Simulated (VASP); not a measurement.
Wanted: the native input for a VASP 6.6.1 run.

```yaml
Task: single point
Functional: PBE
Potentials_or_basis: VASP PAW PBE potentials, release 64 (Si, Sb)
Cutoff: 500 eV
k_mesh: 4 × 4 × 8
Occupations: gaussian, width 0.1 eV
Spin: no spin polarisation
Dipole_correction: no
Further_INCAR_settings: ALGO = Normal; EDIFF = 1e-06; NBANDS = 22
```

The structure of Si2Sb lies in POSCAR:

```
Si2Sb
1.0
    6.9813937527      0.0000000000      0.0000000000
    0.0000000000      6.9813937527      0.0000000000
    0.0000000000      0.0000000000      2.7937535264
Si Sb
4 2
Direct
    0.1206107073      0.3793892927      0.0000000000
    0.3793892927      0.8793892927      0.0000000000
    0.8793892927      0.6206107073      0.0000000000
    0.6206107073      0.1206107073      0.0000000000
    0.0000000000      0.0000000000      0.0000000000
    0.5000000000      0.5000000000      0.0000000000
```

The cell was generated, and may not be a known phase.

These files were run (other wordings do the same):

INCAR

```
SYSTEM = Si2Sb
  ALGO = Normal
  EDIFF = 1E-6
  ENCUT = 500
  GGA = PE
  GGA_COMPAT = .False.
  ISIF = 2
  ISMEAR = 0
  LASPH = .True.
  LCHARG = .False.
  LREAL = .False.
  LWAVE = .False.
  NBANDS = 22
  NELM = 120
  PREC = Accurate
  SIGMA = 0.1
```

KPOINTS

```
k-points
0
Gamma
  4 4 8
  0 0 0
```

Potentials or basis: VASP PAW PBE potentials, release 64 (Si, Sb).

Run with:

```bash
$ cat potpaw_PBE.64/Si/POTCAR potpaw_PBE.64/Sb/POTCAR > POTCAR
$ mpirun -np 1 vasp_std > vasp.out
```

It gave:

```yaml
Pressure: 0.2 GPa
Largest_force: 0.023 eV/Å
Band_gap_on_the_k_mesh: zero (bands 13 and 14 overlap by 4.09 eV)
```

Caveat: spin-orbit coupling is left out, which moves the levels of the heavy elements.

Run time: 79 s on 1 thread of AMD EPYC 7R13 Processor (Zen 3), on a shared host, peak memory 0.23 GiB.
